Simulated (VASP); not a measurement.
Write the native input for VASP 6.6.1 that does the following.

```
Task                   : electric field gradients
Functional             : PBE
Potentials or basis    : VASP PAW PBE potentials, release 64 (C, Cd)
Cutoff                 : 520 eV
k mesh                 : 10 × 10 × 10
Occupations            : fermi-dirac, width 0.03 eV
Spin                   : no spin polarisation
Dipole correction      : no
Further INCAR settings : ALGO = Normal; EDIFF = 1e-08; NBANDS = 21
```

The structure of Cd2C (fluorite type) lies in POSCAR:

```
Cd2C
1.0
    0.0000000000      2.9436491089      2.9436491089
    2.9436491089      0.0000000000      2.9436491089
    2.9436491089      2.9436491089      0.0000000000
C Cd
1 2
Direct
    0.0000000000      0.0000000000      0.0000000000
    0.2500000000      0.2500000000      0.2500000000
    0.7500000000      0.7500000000      0.7500000000
```

One way to write it, as run:

INCAR

```
PREC = Accurate ; ENCUT = 520
EDIFF = 1E-8 ; ISMEAR = -1
SIGMA = 0.03 ; LREAL = False
LASPH = True ; NELM = 120
ALGO = Normal ; ISIF = 2
LWAVE = False ; LCHARG = False
GGA = PE ; LEFG = True
NBANDS = 21 ; GGA_COMPAT = False
```

KPOINTS

```
Automatic mesh
0
Gamma
  10 10 10
```

Potentials or basis: VASP PAW PBE potentials, release 64 (C, Cd).

The run is started by

```bash
$ cat potpaw_PBE.64/C/POTCAR potpaw_PBE.64/Cd/POTCAR > POTCAR
$ mpirun -np 1 vasp_std > vasp.out
```

It gave:

| Property | Result |
| --- | --- |
| Pressure | 0.7 GPa |
| Band gap on the k mesh | zero (bands 14 and 15 overlap by 0.54 eV) |
| Largest electric field gradient by atom | under 0.05 V/Å² on every atom |

Wall time 76 s on 1 thread of Intel Xeon 8481C, with other jobs on the host, peak memory 0.2 GiB.
